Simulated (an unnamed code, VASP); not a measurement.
**Mg3TiN3 in VASP and in the unnamed code**

```
Mg Ti N
1.0
     3.05846    1.76580    2.50311
    -3.05846    1.76580    2.50311
     0.00000   -3.53160    2.50311
Mg Ti N
3 1 3
Direct
  0.50153 0.99686 0.50153
  0.99686 0.50153 0.50153
  0.50153 0.50153 0.99686
  0.02348 0.02348 0.02348
  0.99640 0.48389 0.99640
  0.48389 0.99640 0.99640
  0.99640 0.99640 0.48389
```

Change from the starting cell: the structure that the rattled cell fell into.

Alike in both runs: task single point; functional PBE; k mesh 6 × 6 × 6; occupations gaussian, width 0.1 eV; no spin polarisation.

```csv
,VASP,unnamed code
version,VASP 6.6.1,unnamed code
potentials or method,"VASP PAW PBE potentials, release 64 (Mg, Ti_sv, N)","scalar-relativistic, plane waves, PAW"
plane-wave cutoff (eV),600,420
valence electrons in the cell,33,57
```

VASP gave:

* gap on the k mesh at the Fermi level (eV): none
* pressure (GPa): -0.5
* rms of the force components (eV/Å): 0.010

Task: Which values does the unnamed code return?

Result: gap on the k mesh at the Fermi level (eV): none; pressure (GPa): -0.1; rms of the force components (eV/Å): 0.002.

Atom by atom the forces differ by 0.011 eV/Å (rms over components). A gap of «none» marks a metal or a gap that the smearing closes. VASP's potentials hold 33 valence electrons a cell and the unnamed code's 57, so a difference there can come from the potentials and not from the codes.

Time and hardware:

|  | VASP | unnamed code |
| --- | --- | --- |
| wall time | not given | 8.8 s |
| run on | 1 core | 1 thread |
| processor | AMD EPYC 9R45 (Zen 5) | Intel Xeon at 2.7 GHz |
| launch command | `mpirun -np 1 vasp_std > vasp.out` | `dft run input.yaml --threads 1 --pin off --max-ram 2560MiB --backend cpu --events-out ev --progress --plain --runs-dir out` |

Each time is that of a single run on a host shared with other jobs, which can slow it. A time includes anything else that the run computed. The unnamed code was a development build.
